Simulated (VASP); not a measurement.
Set up this calculation in VASP 6.6.1, as the native input.

| Quantity | Value |
| --- | --- |
| Task | single point |
| Functional | r2SCAN |
| Potentials or basis | VASP PAW PBE potentials, release 64 (Hf_pv, O) |
| Cutoff | 520 eV |
| k mesh | 12 × 12 × 1 |
| Occupations | gaussian, width 0.01 eV |
| Spin | no spin polarisation |
| Dipole correction | yes |
| Further INCAR settings | ALGO = Normal; EDIFF = 1e-06; NBANDS = 18 |

HfO2, a slab with vacuum:

```
CELL_PARAMETERS angstrom
3.24829 0.00000 0.00000
-1.62414 2.81310 0.00000
0.00000 0.00000 29.27600
ATOMIC_POSITIONS crystal
Hf 0.00000 0.00000 0.30742
O 0.33333 0.66667 0.33994
O 0.66667 0.33333 0.27490
```

This cell differs from its parent crystal: strain +0.5%.

One way to write it, as run:

POSCAR

```
HfO2
1.0
    3.2482886094      0.0000000000      0.0000000000
   -1.6241443047      2.8131004546      0.0000000000
    0.0000000000      0.0000000000     29.2760023432
Hf O
1 2
Direct
    0.0000000000      0.0000000000      0.3074190217
    0.3333333333      0.6666666667      0.3399419250
    0.6666666667      0.3333333333      0.2748961184
```

INCAR.step1

```
SYSTEM = HfO2
PREC     = Accurate       ! precision mode
ENCUT    = 520            ! plane-wave cutoff, eV
ISMEAR   = 0              ! smearing method
SIGMA    = 0.01           ! smearing width, eV
LREAL    = .FALSE.        ! projectors in reciprocal space
LASPH    = .TRUE.         ! aspherical terms in the spheres
NELM     = 80             ! most SCF steps
LDIPOL   = .TRUE.       
IDIPOL   = 3            
DIPOL    = 0.5 0.5 0.307
NBANDS   = 18             ! bands
GGA      = PE             ! functional
ALGO     = Normal         ! electronic algorithm
EDIFF    = 1E-4           ! SCF threshold, eV
LWAVE    = .TRUE.         ! write WAVECAR
LCHARG   = .FALSE.        ! write CHGCAR
```

INCAR.step2

```
SYSTEM = HfO2
PREC     = Accurate       ! precision mode
ENCUT    = 520            ! plane-wave cutoff, eV
EDIFF    = 1E-6           ! SCF threshold, eV
ISMEAR   = 0              ! smearing method
SIGMA    = 0.01           ! smearing width, eV
LREAL    = .FALSE.        ! projectors in reciprocal space
LASPH    = .TRUE.         ! aspherical terms in the spheres
NELM     = 80             ! most SCF steps
ALGO     = Normal         ! electronic algorithm
ISIF     = 2              ! what is computed and relaxed
LWAVE    = .FALSE.        ! write WAVECAR
LCHARG   = .FALSE.        ! write CHGCAR
LDIPOL   = .TRUE.       
IDIPOL   = 3            
DIPOL    = 0.5 0.5 0.307
METAGGA  = R2SCAN         ! meta-GGA
LMIXTAU  = .TRUE.       
NBANDS   = 18             ! bands
ISTART   = 1
```

KPOINTS

```
Automatic mesh
0
G
  12 12 1
  0 0 0
```

Potentials or basis: VASP PAW PBE potentials, release 64 (Hf_pv, O).

Command:

```sh
$ cat potpaw_PBE.64/Hf_pv/POTCAR potpaw_PBE.64/O/POTCAR > POTCAR
$ cp INCAR.step1 INCAR
$ mpirun -np 1 vasp_std > vasp.out
$ cp INCAR.step2 INCAR
$ mpirun -np 1 vasp_std > vasp.out
```

It gave:

The largest force is 0.212 eV/Å. The band gap on the k mesh is 5.48 eV (least direct gap 5.71 eV).

Caveat: the cell differs from its parent crystal (strain +0.5%); the PAW data sets were made with another functional, which shifts forces and pressure a little; spin-orbit coupling is left out, which moves the levels of the heavy elements.

It took 6.4 min on 1 thread of Intel(R) Xeon(R) Platinum 8488C (Sapphire Rapids), on a shared host, peak memory 0.45 GiB.
